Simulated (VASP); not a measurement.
# LiF (Fm-3m) in VASP: a series of runs

LiF is run at these levels: LDA; tasks: single point, relaxation of cell and atoms.

Everything below comes from runs of VASP 6.6.1. Logs are shortened: lines on timing, memory, paths and dates and some standing lists are left out, and cuts for length are marked.

### Step 1. The cell of the first run

Symmetry: Fm-3m, No. 225, cubic system. Conventional cell: a = 3.909 Å, b = 3.909 Å, c = 3.909 Å, α = 90.00°, β = 90.00°, γ = 90.00°. Li (site symmetry m-3m) has 6 F at 1.95 Å within 2.6 Å. F (site symmetry m-3m) has 6 Li at 1.95 Å within 2.6 Å.

### Step 2. Single point, LDA

INCAR reads:

```
ALGO = Normal ; EDIFF = 1E-6
ENCUT = 750 ; GGA = CA
GGA_COMPAT = F ; ISIF = 2
ISMEAR = 0 ; ISYM = 0
LASPH = T ; LCHARG = F
LREAL = F ; LWAVE = F
NBANDS = 12 ; NELM = 120
PREC = Accurate ; SIGMA = 0.02
```

KPOINTS reads:

```
k-points
0
Gamma
  10 10 10
```

POSCAR reads:

```
LiF
1.0
    0.0000000000      1.9544498886      1.9544498886
    1.9544498886      0.0000000000      1.9544498886
    1.9544498886      1.9544498886      0.0000000000
Li F
1 1
Direct
    0.0000000000      0.0000000000      0.0000000000
    0.5000000000      0.5000000000      0.5000000000
```

Potentials or basis: VASP PAW LDA potentials, release 64 (Li_sv, F).

Command:

```sh
cat potpaw_LDA.64/Li_sv/POTCAR potpaw_LDA.64/F/POTCAR > POTCAR
mpirun -np 1 vasp_std > vasp.out
```

OUTCAR:

```text
EDIFF = 1E-6
   ENCUT = 750
   GGA = CA
   ISIF = 2
   ISMEAR = 0
   ISYM = 0
   LASPH = T
   LREAL = F
   NELM = 120
   PREC = Accurate

 ion  position               nearest neighbor table
   1  0.000  0.000  0.000-   2 1.95   2 1.95   2 1.95   2 1.95   2 1.95   2 1.95
   2  0.500  0.500  0.500-   1 1.95   1 1.95   1 1.95   1 1.95   1 1.95   1 1.95

IMPORTANT INFORMATION: All symmetrisations will be switched off!
NOSYMM: (Re-)initialisation of all symmetry stuff for point group C_1.

----------------------------------------------------------------------------------------

                                     Primitive cell

  volume of cell :      14.9315

  direct lattice vectors                    reciprocal lattice vectors
     0.000000000  1.954449889  1.954449889    -0.255826462  0.255826462  0.255826462
     1.954449889  0.000000000  1.954449889     0.255826462 -0.255826462  0.255826462
     1.954449889  1.954449889  0.000000000     0.255826462  0.255826462 -0.255826462

  length of vectors
     2.764009539  2.764009539  2.764009539     0.443104430  0.443104430  0.443104430

  position of ions in fractional coordinates (direct lattice)
     0.000000000  0.000000000  0.000000000
     0.500000000  0.500000000  0.500000000

  ion indices of the primitive-cell ions
   primitive index   ion index
                 1           1
                 2           2

----------------------------------------------------------------------------------------

 KPOINTS: k-points

Automatic generation of k-mesh.
 Grid dimensions read from file:
 generate k-points for:   10   10   10

 Generating k-lattice:

  Cartesian coordinates                     Fractional coordinates (reciprocal lattice)
    -0.025582646  0.025582646  0.025582646     0.100000000  0.000000000  0.000000000
     0.025582646 -0.025582646  0.025582646     0.000000000  0.100000000  0.000000000
     0.025582646  0.025582646 -0.025582646     0.000000000  0.000000000  0.100000000

  Length of vectors
     0.044310443  0.044310443  0.044310443

  Shift w.r.t. Gamma in fractional coordinates (k-lattice)
     0.000000000  0.000000000  0.000000000

 Subroutine IBZKPT returns following result:
 ===========================================

 Found    504 irreducible k-points:

 Following reciprocal coordinates:
            Coordinates               Weight
  0.000000  0.000000  0.000000      1.000000
[... 51 lines left out ...]
   TEBEG  =    0.0;   TEEND  =   0.0 temperature during run
   PSTRESS=    0.0 pullay stress
   NELECT =      10.0000    total number of electrons
   NUPDOWN=      -1.0000    fix difference up-down
   EMIN   =  10.00;   EMAX   =-10.00  energy-range for DOS
   EFERMI =   0.00;   METHOD = LEGACY
   ISMEAR =     0;   SIGMA  =   0.02  broadening in eV -4-tet -1-fermi 0-gaus
   EFERMI_NEDOS =   21; number of points for ismear=-14 and -15
   IALGO  =     38    algorithm
   IMIX   =      4    mixing-type and parameters
     AMIX     =   0.40;   BMIX     =  1.00
     AMIX_MAG =   1.60;   BMIX_MAG =  1.00
  volume/ion in A,a.u.               =       7.47        50.38
  Fermi-wavevector in a.u.,A,eV,Ry     =   1.432321  2.706694 27.912935  2.051543
  Thomas-Fermi vector in A             =   2.551961
   LORBIT       =      0    0 simple, 1 ext, 2 COOP (PROOUT), +10 PAW based schemes
   GGA     = CA    functional components
   LHFCALC =     F    Hartree Fock is set to
   AEXX    =    0.0000 exact exchange contribution
   IVDW    =     0    specifies the selected vdW correction
   LEPSILON=     F    determine dielectric tensor
   LRPA    =     F    only Hartree local field effects (RPA)
 non-spin polarized calculation
 Gauss-broadening in eV      SIGMA  =   0.02
  energy-cutoff  :      750.00
  volume of cell :       14.93
 maximum number of plane-waves:       725
 NGX is ok and might be reduce to    28

 number of electron      10.0000000 magnetization

 number of electron       9.9999997 magnetization

 Free energy of the ion-electron system (eV)
  ---------------------------------------------------
  ext. energy  EPLUGINS =         0.00000000
  ---------------------------------------------------
  free energy    TOTEN  =       -10.50677928 eV

  energy without entropy =      -10.50677928  energy(sigma->0) =      -10.50677928

 E-fermi :  -0.6045     XC(G=0): -11.1253

 val. band max:       -0.7200451599   @ k =   0.0000   0.0000   0.0000
 cond. band min:       8.9606127417   @ k =   0.0000   0.0000   0.0000
 fundamental gap:      9.6806579017
 Fermi energy:        -0.6045206500

 k-point     1 :       0.0000    0.0000    0.0000
  band No.  band energies     occupation
      1     -40.2965      2.00000
      2     -20.5467      2.00000
      3      -0.7200      2.00000
      4      -0.7200      2.00000
      5      -0.7200      2.00000
      6       8.9606      0.00000
      7      23.9194      0.00000
      8      23.9194      0.00000
      9      23.9194      0.00000
     10      24.0846      0.00000
     11      24.0846      0.00000
     12      24.0846      0.00000
[... 331 lines left out ...]
 k-point    24 :       0.1000    0.0000    0.1000
  band No.  band energies     occupation
      1     -40.2836      2.00000
      2     -20.4847      2.00000
      3      -1.0049      2.00000
      4      -0.8371      2.00000
      5      -0.8371      2.00000
      6       9.3627      0.00000
      7      21.8106      0.00000
      8      21.9171      0.00000
      9      21.9171      0.00000
     10      22.4426      0.00000
     11      27.0664      0.00000
     12      27.0664      0.00000

 [... further k-points ...]

------------------------ aborting loop because EDIFF is reached ----------------------------------------

  FORCE on cell =-STRESS in cart. coord.  units (eV):
  Direction    XX          YY          ZZ          XY          YZ          ZX
  --------------------------------------------------------------------------------------
  -------------------------------------------------------------------------------------
  Total       -0.0492667     -0.0492660     -0.0492681      0.0000010     -0.0000004     -0.0000008
  in kB       -5.2863998     -5.2863327     -5.2865601      0.0001058     -0.0000450     -0.0000905
  external PRESSURE =      -5.2864309 kB  Pullay stress =       0.0000000 kB

 VOLUME and BASIS-vectors are now :
 -----------------------------------------------------------------------------
  energy-cutoff  :      750.00
  volume of cell :       14.93
      direct lattice vectors                 reciprocal lattice vectors
     0.000000000  1.954449889  1.954449889    -0.255826462  0.255826462  0.255826462
     1.954449889  0.000000000  1.954449889     0.255826462 -0.255826462  0.255826462
     1.954449889  1.954449889  0.000000000     0.255826462  0.255826462 -0.255826462

 POSITION                                       TOTAL-FORCE (eV/Angst)
 -----------------------------------------------------------------------------------
      0.00000      0.00000      0.00000        -0.000000      0.000001     -0.000000
      1.95445      1.95445      1.95445         0.000000     -0.000001      0.000000
 -----------------------------------------------------------------------------------
    total drift:                               -0.000000      0.000002      0.000000

  FREE ENERGIE OF THE ION-ELECTRON SYSTEM (eV)
  ---------------------------------------------------
  free  energy   TOTEN  =       -10.5067792790 eV

  energy  without entropy=      -10.5067792790  energy(sigma->0) =      -10.50677928
```

Wall time 2.1 min (1 thread of Intel Xeon (Emerald Rapids), shared host); peak memory 0.24 GiB.

What came out:

| Item | Value |
| --- | --- |
| Free energy | -10.5068 eV |
| Pressure | -0.5 GPa |
| Band gap on the k mesh | 9.68 eV |

Levels at points of the mesh, in eV from the valence-band top:
```tsv
k point	band 2	band 3	band 4	band 5	band 6	band 7	band 8	band 9
(0.00, 0.00, 0.00)	-19.83	0.00	0.00	0.00	9.68	24.64	24.64	24.64
(0.50, 0.00, 0.00)	-19.31	-2.87	-0.26	-0.26	10.85	17.46	19.12	19.12
(0.00, 0.50, 0.00)	-19.31	-2.87	-0.26	-0.26	10.85	17.46	19.12	19.12
(0.00, 0.00, 0.50)	-19.31	-2.87	-0.26	-0.26	10.85	17.46	19.12	19.12
(0.50, 0.50, 0.50)	-19.31	-2.87	-0.26	-0.26	10.85	17.46	19.12	19.12
(0.50, 0.50, 0.00)	-18.94	-3.53	-1.18	-1.18	15.28	16.45	18.24	20.83
(0.00, 0.50, 0.50)	-18.94	-3.53	-1.18	-1.18	15.28	16.45	18.24	20.83
(0.50, 0.00, 0.50)	-18.94	-3.53	-1.18	-1.18	15.28	16.45	18.24	20.83
```

A k mesh can miss the band edges.

### Step 3. Relaxation of cell and atoms, LDA

This run uses another cell than the first one, of 8.41 Å³/atom.

INCAR reads:

```
SYSTEM = LiF
ALGO = Normal ; EDIFF = 1E-7
EDIFFG = -0.005 ; ENCUT = 750
GGA_COMPAT = .FALSE. ; IBRION = 2
ISIF = 3 ; ISMEAR = 0
LASPH = .TRUE. ; LCHARG = .FALSE.
LREAL = .FALSE. ; LWAVE = .FALSE.
NELM = 120 ; NELMIN = 4
NSW = 70 ; PREC = Accurate
SIGMA = 0.02
```

KPOINTS reads:

```
k-points
0
G
  10 10 10
  0 0 0
```

POSCAR reads:

```
LiF
1.0
    0.0000000000      2.0335339348      2.0335339348
    2.0335339348      0.0000000000      2.0335339348
    2.0335339348      2.0335339348      0.0000000000
Li F
1 1
Direct
    0.0000000000      0.0000000000      0.0000000000
    0.5000000000      0.5000000000      0.5000000000
```

Potentials or basis: VASP PAW LDA potentials, release 64 (Li_sv, F).

Command:

```sh
cat potpaw_LDA.64/Li_sv/POTCAR potpaw_LDA.64/F/POTCAR > POTCAR
mpirun -np 1 vasp_std > vasp.out
```

Wall time 48 s (1 thread of Intel Xeon 8481C, shared host); peak memory 0.14 GiB.

The run converged. Its results:

```
Free energy                           : -10.5117 eV
Relaxed volume                        : 7.44 Å³/atom
Relaxed cell                          : a = 2.761 Å, b = 2.761 Å, c = 2.761 Å, α = 60.00°, β = 60.00°, γ = 60.00°
Space group after relaxing (to 0.1 Å) : Fm-3m (No. 225)
Energy gained by relaxing             : 28.4 meV/atom
Ionic steps                           : 4
Pressure after relaxing               : 0.0 GPa
Band gap on the k mesh                : 9.71 eV
```

Step by step:
```
step  energy change (eV)  largest force (eV/Å)  pressure (GPa)  volume (Å³)
   1              0.0000                0.0000           -8.53        16.82
   2             -0.0441                0.0000           -4.51        15.75
   3             -0.0567                0.0000           -0.51        14.98
   4             -0.0569                0.0000            0.03        14.88
```

Final structure:
```cif
data_structure
_symmetry_space_group_name_H-M 'P 1'
_symmetry_Int_Tables_number 1
_cell_length_a 2.7611
_cell_length_b 2.7611
_cell_length_c 2.7611
_cell_angle_alpha 60.000
_cell_angle_beta 60.000
_cell_angle_gamma 60.000
_cell_volume 14.88
loop_
_atom_site_label
_atom_site_type_symbol
_atom_site_fract_x
_atom_site_fract_y
_atom_site_fract_z
_atom_site_occupancy
Li1 Li 0.00000 0.00000 0.00000 1
F1 F 0.50000 0.50000 0.50000 1
```

Levels at points of the mesh, in eV from the valence-band top:
```tsv
k point	band 3	band 4	band 5	band 6	band 7	band 8
(0.00, 0.00, 0.00)	0.00	0.00	0.00	9.71	24.68	24.68
(0.50, 0.00, 0.00)	-2.88	-0.27	-0.27	10.87	17.50	19.15
(0.50, 0.50, 0.00)	-3.55	-1.18	-1.18	15.31	16.46	18.28
```
